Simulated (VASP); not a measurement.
Li2B3, 5 atoms in the cell. Symmetry: P6/mmm, No. 191, hexagonal system. The conventional cell has a = 3.583 Å, b = 3.583 Å, c = 4.072 Å, α = 90.00°, β = 90.00°, γ = 120.00°. Within 2.7 Å of Li (site symmetry -6m2) lie 3 Li at 2.07 Å and 6 B at 2.28 Å. B (site symmetry mmm) has 4 B at 1.79 Å and 4 Li at 2.28 Å within 2.4 Å. The cell was generated, and may not be a known phase.

| Property | Result |
| --- | --- |
| Program | VASP 6.6.1 |
| Task | single point |
| Functional | PBE |
| Potentials or basis | VASP PAW PBE potentials, release 64 (Li_sv, B) |
| Cutoff | 750 eV |
| k mesh | 5 × 5 × 4 |
| Occupations | gaussian, width 0.2 eV |
| Spin | no spin polarisation |
| Dipole correction | no |
| Further INCAR settings | ALGO = Normal; EDIFF = 1e-06; NBANDS = 16 |

Potentials or basis: VASP PAW PBE potentials, release 64 (Li_sv, B).

Command:

```sh
$ cat potpaw_PBE.64/Li_sv/POTCAR potpaw_PBE.64/B/POTCAR > POTCAR
$ mpirun -np 1 vasp_std > vasp.out
```

Hardware: 1 thread of AMD EPYC 7R13, with other jobs on the host.

Question: Estimate the wall time of this run.

Answer: Wall time 18 s on 1 thread of AMD EPYC 7R13 (shared host), peak memory 0.18 GiB. Counts: scf iterations 14, k points 15.
